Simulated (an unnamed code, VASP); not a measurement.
## One calculation of TiCo3, two programs

```xyz
4
Lattice="3.6140 0.0000 0.0000 0.0000 3.6140 0.0000 0.0000 0.0000 3.6140" Properties=species:S:1:pos:R:3 pbc="T T T"
Ti    0.0000    0.0000    0.0000
Co    0.0000    1.8070    1.8070
Co    1.8070    0.0000    1.8070
Co    1.8070    1.8070    0.0000
```

Alike in both runs: task single point; functional PBEsol; k mesh 12 × 12 × 12; occupations gaussian, width 0.1 eV; collinear spin.

|  | VASP | unnamed code |
| --- | --- | --- |
| version | VASP 6.6.1 | unnamed code |
| potentials or method | VASP PAW PBE potentials, release 64 (Ti_sv, Co), cutoff 520 eV | scalar-relativistic, plane waves, PAW |
| valence electrons in the cell | 39 | 63 |

```csv
,VASP,unnamed code,unnamed code less VASP
gap on the k mesh at the Fermi level (eV),none,none,-
pressure (GPa),-15.5,-10.3,+5.23
net moment per atom (μB),0.00,0.67,+0.669
size of the moment on the site where the two differ most (μB),0.00,1.10,+1.097
```

The net moments are unlike, so the other rows may belong to different states. VASP's potentials were made for PBE, not for PBEsol. Site moments also hang on the region over which each program counts them. A gap of «none» marks a metal or a gap that the smearing closes. VASP's potentials hold 39 valence electrons a cell and the unnamed code's 63, so a difference there can come from the potentials and not from the codes.

Cost of the runs:

|  | VASP | unnamed code |
| --- | --- | --- |
| wall time | not given | 28 s |
| run on | 1 core | 1 thread |
| processor | Intel Xeon Platinum 8488C (Sapphire Rapids) | Intel Xeon Platinum 8488C (Sapphire Rapids) |
| launch command | `mpirun -np 1 vasp_std > vasp.out` | `dft run input.yaml --threads 1 --pin off --max-ram 2560MiB --backend cpu --events-out ev --progress --plain --runs-dir out` |

Each time is that of a single run on a shared host, so it is rough. A time includes anything else that the run computed. The unnamed code was a development build.
